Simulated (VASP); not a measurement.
# H18CO9 in VASP: single point with PBE+D3(BJ)

Aim: the single point of H18CO9 with PBE+D3(BJ).

Program: VASP 6.6.1. These are calculated values, not measurements. Logs are shortened: lines on timing, memory, paths and dates and some standing lists are left out, and cuts for length are marked.

## Step 1: The cell of the first run

The cell holds a disordered packing, 28 atoms: a = 7.314 Å, b = 7.314 Å, c = 7.314 Å, α = 90.00°, β = 90.00°, γ = 90.00°.

## Step 2: Single point, PBE+D3(BJ)

File INCAR:

```
SYSTEM = H18CO9
PREC     = Accurate       ! precision mode
ENCUT    = 520            ! plane-wave cutoff, eV
EDIFF    = 1E-6           ! SCF threshold, eV
ISMEAR   = -1             ! smearing method
SIGMA    = 0.02           ! smearing width, eV
LREAL    = .False.        ! projectors in reciprocal space
LASPH    = .True.         ! aspherical terms in the spheres
NELM     = 120            ! most SCF steps
ALGO     = Normal         ! electronic algorithm
ISIF     = 2              ! what is computed and relaxed
LWAVE    = .False.        ! write WAVECAR
LCHARG   = .False.        ! write CHGCAR
GGA      = PE             ! functional
IVDW     = 12             ! dispersion correction
NBANDS   = 58             ! bands
GGA_COMPAT= .False.
```

File KPOINTS:

```
regular mesh
0
Gamma
  1 1 1
  0 0 0
```

File POSCAR:

```
H18CO9
1.0
    7.3142530000      0.0000000000      0.0000000000
    0.0000000000      7.3142530000      0.0000000000
    0.0000000000      0.0000000000      7.3142530000
O H C
9 18 1
Direct
    0.4982463691      0.5689439509      0.9223224846
    0.6370301930      0.3696754816      0.2551046566
    0.9408616300      0.0825238066      1.0176705673
   -0.0067129206      0.4907814920      0.1946200111
    0.7179817269      0.6809717958      0.6390673115
    0.7091906720      0.9348869939      0.2777317109
    0.1594011036      0.7521478953     -0.0341251526
    0.0194141493      0.8867891226      0.6534775322
    0.6110398423      0.2475030601      0.7867378938
    0.5993229931      0.6290184384      0.8566288314
    0.5242914075      0.4479063002      0.8576815705
    0.5964655584      0.4559590706      0.1538776414
    0.7514642985      0.4264823763      0.3006185321
    0.8286150342      0.1400963297      1.0228385592
    0.9828071301      0.1202993662      0.8977950312
    0.0631916889      0.5815084603      0.1210786665
    0.0223399437      0.3751579280      0.1244146190
    0.8220935207      0.7765249575      0.6362098768
    0.6619814764      0.6902550404      0.5227191348
    0.6520693227      1.0414734082      0.2172744093
    0.7956109804      0.8866113874      0.1703113086
    0.1795672094      0.8843145021      0.0137949836
    0.2898723902      0.7197180628     -0.0571897089
    0.0634377837      0.8489998910      0.5330004308
    0.0990395055      0.8401814922      0.7535697767
    0.6719893337      0.0304063860      0.6189695653
    0.5298011977      0.2096317970      0.5201761547
    0.6006765147      0.1563932776      0.6458075760
```

Potentials or basis: VASP PAW PBE potentials, release 64 (O, H, C).

Launch:

```
$ cat potpaw_PBE.64/O/POTCAR potpaw_PBE.64/H/POTCAR potpaw_PBE.64/C/POTCAR > POTCAR
$ mpirun -np 1 vasp_gam > vasp.out
```

OUTCAR:

```text
SYSTEM = H18CO9
   PREC = Accurate
   ENCUT = 520
   EDIFF = 1E-6
   ISMEAR = -1
   LREAL = .False.
   LASPH = .True.
   NELM = 120
   ISIF = 2
   GGA = PE
   IVDW = 12
 IVDW          = 12

 ion  position               nearest neighbor table
   1  0.498  0.569  0.922-  10 0.99  11 1.02
   2  0.637  0.370  0.255-  13 0.99  12 1.02
   3  0.941  0.083  0.018-  14 0.92  15 0.97
   4  0.993  0.491  0.195-  16 1.00  17 1.01
   5  0.718  0.681  0.639-  19 0.95  18 1.03
   6  0.709  0.935  0.278-  20 0.99  21 1.07
   7  0.159  0.752  0.966-  23 1.00  22 1.04
   8  0.019  0.887  0.653-  24 0.98  25 1.00
   9  0.611  0.248  0.787-  28 1.23
  10  0.599  0.629  0.857-   1 0.99
  11  0.524  0.448  0.858-   1 1.02
  12  0.596  0.456  0.154-   2 1.02
  13  0.751  0.426  0.301-   2 0.99
  14  0.829  0.140  0.023-   3 0.92
[... 11 lines left out ...]
  26  0.672  0.030  0.619-  28 1.08
  27  0.530  0.210  0.520-  28 1.12
  28  0.601  0.156  0.646-  26 1.08  27 1.12   9 1.23

  LATTYP: Found a simple cubic cell.
 ALAT       =     7.3142530000

  Lattice vectors:

 A1 = (   7.3142530000,   0.0000000000,   0.0000000000)
 A2 = (   0.0000000000,   7.3142530000,   0.0000000000)
 A3 = (   0.0000000000,   0.0000000000,   7.3142530000)

Analysis of symmetry for initial positions (statically):
=====================================================================
 Subroutine PRICEL returns:
 Original cell was already a primitive cell.

 Routine SETGRP: Setting up the symmetry group for a
 simple cubic supercell.

 Subroutine GETGRP returns: Found  1 space group operations
 (whereof  1 operations were pure point group operations)
 out of a pool of 48 trial point group operations.

The static configuration has the point symmetry C_1 .

Analysis of symmetry for dynamics (positions and initial velocities):
=====================================================================
 Subroutine PRICEL returns:
 Original cell was already a primitive cell.

 Routine SETGRP: Setting up the symmetry group for a
 simple cubic supercell.

 Subroutine GETGRP returns: Found  1 space group operations
 (whereof  1 operations were pure point group operations)
 out of a pool of 48 trial point group operations.

The dynamic configuration has the point symmetry C_1 .

 Subroutine INISYM returns: Found  1 space group operations
 (whereof  1 operations are pure point group operations),
[... 125 lines left out ...]
   LREAL  =      F    real-space projection
   EDIFFG = 0.1E-04   stopping-criterion for IOM
   NSW    =      0    number of steps for IOM
   IBRION =     -1    ionic relax: 0-MD 1-quasi-New 2-CG
   NFREE  =      0    steps in history (QN), initial steepest desc. (CG)
   ISIF   =      2    stress and relaxation
   ISYM   =      2    0-nonsym 1-usesym 2-fastsym
   POTIM  = 0.5000    time-step for ionic-motion
   TEBEG  =    0.0;   TEEND  =   0.0 temperature during run
   PSTRESS=    0.0 pullay stress
   NELECT =      76.0000    total number of electrons
   NUPDOWN=      -1.0000    fix difference up-down
   EMIN   =  10.00;   EMAX   =-10.00  energy-range for DOS
   EFERMI =   0.00;   METHOD = LEGACY
   ISMEAR =    -1;   SIGMA  =   0.02  broadening in eV -4-tet -1-fermi 0-gaus
   EFERMI_NEDOS =   21; number of points for ismear=-14 and -15
   IALGO  =     38    algorithm
   IMIX   =      4    mixing-type and parameters
     AMIX     =   0.40;   BMIX     =  1.00
     AMIX_MAG =   1.60;   BMIX_MAG =  1.00
  volume/ion in A,a.u.               =      13.98        94.31
  Fermi-wavevector in a.u.,A,eV,Ry     =   0.948075  1.791602 12.229546  0.898846
  Thomas-Fermi vector in A             =   2.076229
   LORBIT       =      0    0 simple, 1 ext, 2 COOP (PROOUT), +10 PAW based schemes
   GGA     = PE    functional components
   LHFCALC =     F    Hartree Fock is set to
   AEXX    =    0.0000 exact exchange contribution
   IVDW    =    12    specifies the selected vdW correction
   LEPSILON=     F    determine dielectric tensor
   LRPA    =     F    only Hartree local field effects (RPA)
 non-spin polarized calculation
  energy-cutoff  :      520.00
  volume of cell :      391.30
 maximum number of plane-waves:      5222
 NGX is ok and might be reduce to    54

 number of electron      75.9999993 magnetization

 Free energy of the ion-electron system (eV)
  ---------------------------------------------------
  ext. energy  EPLUGINS =         0.00000000
  ---------------------------------------------------
  free energy    TOTEN  =      -137.93042968 eV

  energy without entropy =     -137.93042968  energy(sigma->0) =     -137.93042968

 E-fermi :  -3.5192     XC(G=0):  -5.6632

 val. band max:       -4.0117141783   @ k =   0.0000   0.0000   0.0000
 cond. band min:      -0.6930731248   @ k =   0.0000   0.0000   0.0000
 fundamental gap:      3.3186410534
 Fermi energy:        -3.5191530378

 k-point     1 :       0.0000    0.0000    0.0000
  band No.  band energies     occupation
      1     -24.6473      2.00000
      2     -23.9035      2.00000
      3     -23.4994      2.00000
      4     -23.0290      2.00000
      5     -22.4538      2.00000
      6     -22.2087      2.00000
[... 42 lines left out ...]
     49       4.8988      0.00000
     50       5.0285      0.00000
 [bands above 50 left out]

------------------------ aborting loop because EDIFF is reached ----------------------------------------

 Edisp (eV)   -0.74825

 E8    (eV) :    -0.1576

  FORCE on cell =-STRESS in cart. coord.  units (eV):
  Direction    XX          YY          ZZ          XY          YZ          ZX
  --------------------------------------------------------------------------------------
  -------------------------------------------------------------------------------------
  Total       0.41762    -4.46647    -4.65536    -0.69325    -2.39899     0.88175
  in kB       1.70996   -18.28793   -19.06138    -2.83853    -9.82266     3.61031
  external pressure =      -11.88 kB  Pullay stress =        0.00 kB

 VOLUME and BASIS-vectors are now :
 -----------------------------------------------------------------------------
  energy-cutoff  :      520.00
  volume of cell :      391.30
      direct lattice vectors                 reciprocal lattice vectors
     7.314253000  0.000000000  0.000000000     0.136719361  0.000000000  0.000000000
     0.000000000  7.314253000  0.000000000     0.000000000  0.136719361  0.000000000
     0.000000000  0.000000000  7.314253000     0.000000000  0.000000000  0.136719361

 POSITION                                       TOTAL-FORCE (eV/Angst)
 -----------------------------------------------------------------------------------
      3.64430      4.16140      6.74610         0.572870     -0.957667     -0.417863
      4.65940      2.70390      1.86590        -0.141497      0.832178     -0.625941
      6.88170      0.60360      0.12925         2.781539     -0.903515     -0.272552
      7.26515      3.58970      1.42350         0.933413     -0.980899     -1.227960
      5.25150      4.98080      4.67430         1.489160      0.911842      1.179558
      5.18720      6.83800      2.03140         1.440427     -0.841323     -2.605495
[... 20 lines left out ...]
      3.87510      1.53330      3.80470        -0.146387      0.054749      0.494416
      4.39350      1.14390      4.72360        -0.407094      1.565240     -0.974211
 -----------------------------------------------------------------------------------
    total drift:                               -0.001174     -0.000541     -0.001690

  FREE ENERGIE OF THE ION-ELECTRON SYSTEM (eV)
  ---------------------------------------------------
  free  energy   TOTEN  =      -138.6786766746 eV

  energy  without entropy=     -138.6786766745  energy(sigma->0) =     -138.67867667
```

OSZICAR:

```text
N       E                     dE             d eps       ncg     rms          rms(c)
DAV:   1     0.591446921617E+03    0.59145E+03   -0.39262E+04   124   0.115E+03
DAV:   2    -0.838522912143E+02   -0.67530E+03   -0.64898E+03   142   0.278E+02
DAV:   3    -0.150818683049E+03   -0.66966E+02   -0.66450E+02   144   0.956E+01
DAV:   4    -0.151929959478E+03   -0.11113E+01   -0.11086E+01   136   0.139E+01
DAV:   5    -0.151949887269E+03   -0.19928E-01   -0.19909E-01   152   0.176E+00    0.227E+01
DAV:   6    -0.138776957070E+03    0.13173E+02   -0.43172E+01   144   0.257E+01    0.924E+00
DAV:   7    -0.138257188323E+03    0.51977E+00   -0.16852E+00   136   0.522E+00    0.569E+00
DAV:   8    -0.137939053188E+03    0.31814E+00   -0.61061E-01   144   0.362E+00    0.817E-01
DAV:   9    -0.137925458239E+03    0.13595E-01   -0.47636E-02   144   0.115E+00    0.428E-01
DAV:  10    -0.137931296569E+03   -0.58383E-02   -0.38306E-02   136   0.983E-01    0.304E-01
DAV:  11    -0.137930653878E+03    0.64269E-03   -0.69230E-03   144   0.417E-01    0.138E-01
DAV:  12    -0.137930724883E+03   -0.71006E-04   -0.42328E-03   120   0.290E-01    0.808E-02
DAV:  13    -0.137930497422E+03    0.22746E-03   -0.52154E-04   160   0.144E-01    0.323E-02
DAV:  14    -0.137930442319E+03    0.55104E-04   -0.20131E-04   120   0.717E-02    0.201E-02
DAV:  15    -0.137930429647E+03    0.12672E-04   -0.31028E-05   152   0.326E-02    0.606E-03
DAV:  16    -0.137930429677E+03   -0.30009E-07   -0.73260E-06   120   0.123E-02
   1 F= -.13867868E+03 E0= -.13867868E+03  d E =-.206541E-10
```

It took 48 s on 1 thread of Intel Xeon (Emerald Rapids), shared host; peak memory 0.37 GiB.

Results:

```
Free energy                : -138.6787 eV
Pressure                   : -1.2 GPa
Largest force              : 3.243 eV/Å
Dispersion energy per atom : -0.027 eV
```

Forces on the atoms (eV/Å):
```
O    0.573 -0.958 -0.418
O   -0.141  0.832 -0.626
O    2.782 -0.904 -0.273
O    0.933 -0.981 -1.228
O    1.489  0.912  1.180
O    1.440 -0.841 -2.605
O    1.415  2.822  0.561
O   -0.081  0.517 -0.457
O    0.097 -0.825 -0.011
H   -0.013  0.803 -0.163
H   -0.833  0.507  0.662
H    0.317 -0.789  0.861
H   -0.378 -0.275 -0.516
H   -2.837  1.523  0.389
H    0.193 -0.220 -0.482
H   -0.351  0.004  0.348
H   -0.514  1.020  1.022
H   -0.781 -1.142  0.266
H   -0.707  0.072 -1.277
H    0.179 -0.236  0.568
H   -1.805  1.016  2.404
H   -0.878 -2.136 -0.405
H   -0.048 -0.921 -0.001
H    0.236  0.065  0.476
H   -0.263 -0.504 -0.277
H    0.529 -0.981  0.482
H   -0.146  0.055  0.494
C   -0.407  1.565 -0.974
```

Stress tensor (GPa, compression positive):
```
 0.17 -0.28  0.36
-0.28 -1.83 -0.98
 0.36 -0.98 -1.91
```

Caveat: the k points lie up to 0.86 Å⁻¹ apart, too coarse for converged energies, forces and pressures; the atoms stand as in a frame of molecular dynamics.
